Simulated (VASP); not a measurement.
## La2C4N: single point with PBE

Crystal: La2C4N.

```xyz
7
Lattice="-2.0160 2.0568 3.4030 4.0611 -0.0065 0.0213 2.0030 6.0880 -3.3614" Properties=species:S:1:pos:R:3 pbc="T T T"
La   -0.0009    8.0548    0.0182
La    4.0704    4.0938    0.0338
C     2.0641    1.5531   -0.5977
C     1.9440    6.2598   -0.9110
C     1.9904    1.8343    0.7511
C     2.0120    5.6826    0.4808
N     2.0466    4.9096    1.5147
```

| Property | Result |
| --- | --- |
| Program | VASP 6.6.1 |
| Task | single point |
| Functional | PBE |
| Potentials or basis | VASP PAW PBE potentials, release 64 (La, C, N) |
| Cutoff | 520 eV |
| k mesh | 4 × 4 × 2 |
| Occupations | fermi-dirac, width 0.1 eV |
| Spin | no spin polarisation |

The pressure is -4.5 GPa and the largest force is 6.310 eV/Å. The band gap on the k mesh is zero (an odd number of electrons rules out a gap without spin polarisation).

Forces in eV/Å, atoms in the order of the input:
```
La  -0.136  0.032 -1.015
La  -0.027 -0.657  1.800
C   -0.467  1.371  4.389
C    0.280 -2.870  5.613
C    0.404 -0.686 -4.951
C   -0.040  2.842 -4.054
N   -0.015 -0.033 -1.781
```

Stress tensor (GPa, compression positive):
```
  2.57   0.44  -0.40
  0.44  -0.23   3.58
 -0.40   3.58 -15.78
```

Levels at points of the mesh, in eV from the Fermi level:
```csv
k point,band 19,band 20,band 21,band 22,band 23,band 24
"(0.00, 0.00, 0.00)",-3.12,-2.73,-2.17,0.13,0.66,0.83
"(0.50, 0.00, 0.00)",-2.68,-2.39,-2.26,0.12,0.93,1.05
"(0.00, 0.50, 0.00)",-3.12,-2.71,-2.20,0.24,0.75,1.32
"(0.50, 0.50, 0.00)",-2.90,-2.58,-2.43,-1.00,1.12,1.24
"(0.00, 0.00, 0.50)",-2.96,-2.34,-2.28,-0.14,0.25,0.48
"(0.50, 0.00, 0.50)",-2.66,-2.33,-2.16,-0.07,1.14,1.27
"(0.00, 0.50, 0.50)",-2.99,-2.62,-2.41,-0.84,1.12,1.24
"(0.50, 0.50, 0.50)",-3.11,-2.70,-2.14,0.18,0.82,1.21
```

Wall time 85 s on 1 thread of Intel Xeon 8481C, on a shared host, peak memory 0.27 GiB.

Caveat: the k points lie up to 0.45 Å⁻¹ apart, too coarse for converged energies and pressures of a metal; spin-orbit coupling is left out, which moves the levels of the heavy elements; an odd number of electrons without spin polarisation forces a metal; a magnetic or distorted state may lie lower.
